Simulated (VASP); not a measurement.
Wanted: the native input for a VASP 6.6.1 run.

```
Task                   : single point
Functional             : PBE
Potentials or basis    : VASP PAW PBE potentials, release 64 (P)
Cutoff                 : 520 eV
k mesh                 : 9 × 9 × 7
Occupations            : fermi-dirac, width 0.05 eV
Spin                   : no spin polarisation
Dipole correction      : no
Further INCAR settings : ALGO = Normal; EDIFF = 1e-07; NBANDS = 18
```

The structure of P lies in POSCAR:

```
P
1.0
    1.6146513855     -5.4611757732      0.0000000000
    1.6146513855      5.4611757732      0.0000000000
    0.0000000000      0.0000000000      4.4196294971
P
4
Direct
    0.0944674488      0.9055325512      0.9141610962
    0.5944674488      0.4055325512      0.5858389038
    0.9055325512      0.0944674488      0.0858389038
    0.4055325512      0.5944674488      0.4141610962
```

The input as run:

INCAR

```
PREC = Accurate
ENCUT = 520
EDIFF = 1E-7
ISMEAR = -1
SIGMA = 0.05
LREAL = F
LASPH = T
NELM = 60
ALGO = Normal
ISIF = 2
LWAVE = F
LCHARG = F
GGA = PE
NBANDS = 18
```

KPOINTS

```
Automatic mesh
0
Gamma
  9 9 7
```

Potentials or basis: VASP PAW PBE potentials, release 64 (P).

Run with:

```bash
$ cat potpaw_PBE.64/P/POTCAR > POTCAR
$ mpirun -np 1 vasp_std > vasp.out
```

It gave:

* Pressure: 6.4 GPa
* Largest force: 0.713 eV/Å
* Band gap on the k mesh: 0.11 eV

Caveat: the cell stands under pressure.

It took 4.9 min on 1 thread of Intel Xeon 8259CL, with other jobs on the host, peak memory 0.28 GiB.
